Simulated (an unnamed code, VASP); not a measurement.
## Ba2Ir in VASP and in the unnamed code

```
Ba Ir
1.0
    -3.06289    3.06289    6.90272
     3.06289   -3.06289    6.90272
     3.06289    3.06289   -6.90272
Ba Ir
4 2
Direct
  0.22081 0.22081 0.00000
  0.97081 0.47081 0.50000
  0.52919 0.02919 0.50000
  0.77919 0.77919 0.00000
  0.00000 0.00000 0.00000
  0.75000 0.25000 0.50000
```

Alike in both runs: functional PBE; k mesh 6 × 6 × 6; occupations gaussian, width 0.1 eV; no spin polarisation.

The unnamed code relaxed the structure, and its values are those at the end. VASP's run is a single point on that final structure, the one shown.

```csv
,VASP,unnamed code
version,VASP 6.6.1,unnamed code
potentials or method,"VASP PAW PBE potentials, release 64 (Ba_sv, Ir)","scalar-relativistic, plane waves, PAW"
plane-wave cutoff (eV),520,420
valence electrons in the cell,58,74
```

VASP gave:

- gap on the k mesh at the Fermi level (eV): none
- pressure (GPa): 1.1
- rms of the force components (eV/Å): 0.051

Task: Which values does the unnamed code return?

Result: gap on the k mesh at the Fermi level (eV): none; pressure (GPa): 0.2; rms of the force components (eV/Å): 0.002.

A gap of «none» marks a metal or a gap that the smearing closes. VASP's potentials hold 58 valence electrons a cell and the unnamed code's 74, so a difference there can come from the potentials and not from the codes.

Neither program's run includes spin-orbit coupling.

Cost of the runs:

|  | VASP | unnamed code |
| --- | --- | --- |
| wall time | not given | 189 s |
| run on | 1 core | 1 thread |
| processor | virtual AMD Turin | Arm Neoverse V2 |
| launch command | `mpirun -np 1 vasp_std > vasp.out` | `dft run input.yaml --threads 1 --pin off --max-ram 2560MiB --backend cpu --events-out ev --progress --plain --runs-dir out` |

Each run was timed once on a shared host, so it is rough. The unnamed code's time covers its whole relaxation, of 9 steps. The unnamed code was a development build. These times show the scale of the cost.
